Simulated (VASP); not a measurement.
A run of VASP 6.6.1:

The input INCAR:

```
SYSTEM = KTaO3
PREC     = Accurate       ! precision mode
ENCUT    = 600            ! plane-wave cutoff, eV
EDIFF    = 1E-6           ! SCF threshold, eV
ISMEAR   = 0              ! smearing method
SIGMA    = 0.1            ! smearing width, eV
LREAL    = .False.        ! projectors in reciprocal space
LASPH    = .True.         ! aspherical terms in the spheres
NELM     = 120            ! most SCF steps
ALGO     = Normal         ! electronic algorithm
ISIF     = 2              ! what is computed and relaxed
LWAVE    = .False.        ! write WAVECAR
LCHARG   = .False.        ! write CHGCAR
GGA      = CA             ! functional
NBANDS   = 27             ! bands
GGA_COMPAT= .False.
```

File KPOINTS:

```
regular mesh
0
Gamma
  4 4 4
  0 0 0
```

File POSCAR:

```
KTaO3
1.0
    3.9433016547      0.0000000000      0.0000000000
    0.0000000000      3.9433016547      0.0000000000
    0.0000000000      0.0000000000      3.9624210016
K Ta O
1 1 3
Direct
    0.0000000000      0.0000000000      0.0000000000
    0.5000000000      0.5000000000      0.5000000000
    0.5000000000      0.5000000000      0.0000000000
    0.5000000000      0.0000000000      0.5000000000
    0.0000000000      0.5000000000      0.5000000000
```

Potentials or basis: VASP PAW LDA potentials, release 64 (K_sv, Ta_pv, O).

Command:

```sh
$ cat potpaw_LDA.64/K_sv/POTCAR potpaw_LDA.64/Ta_pv/POTCAR potpaw_LDA.64/O/POTCAR > POTCAR
$ mpirun -np 1 vasp_std > vasp.out
```

Hardware: 1 thread of Intel Xeon 8481C, with other jobs on the host.

Q: How long does it take, and how much memory?

A: Run time: 26 s on 1 thread of Intel Xeon 8481C, on a shared host, peak memory 0.17 GiB. Counts: scf iterations 13, k points 18.
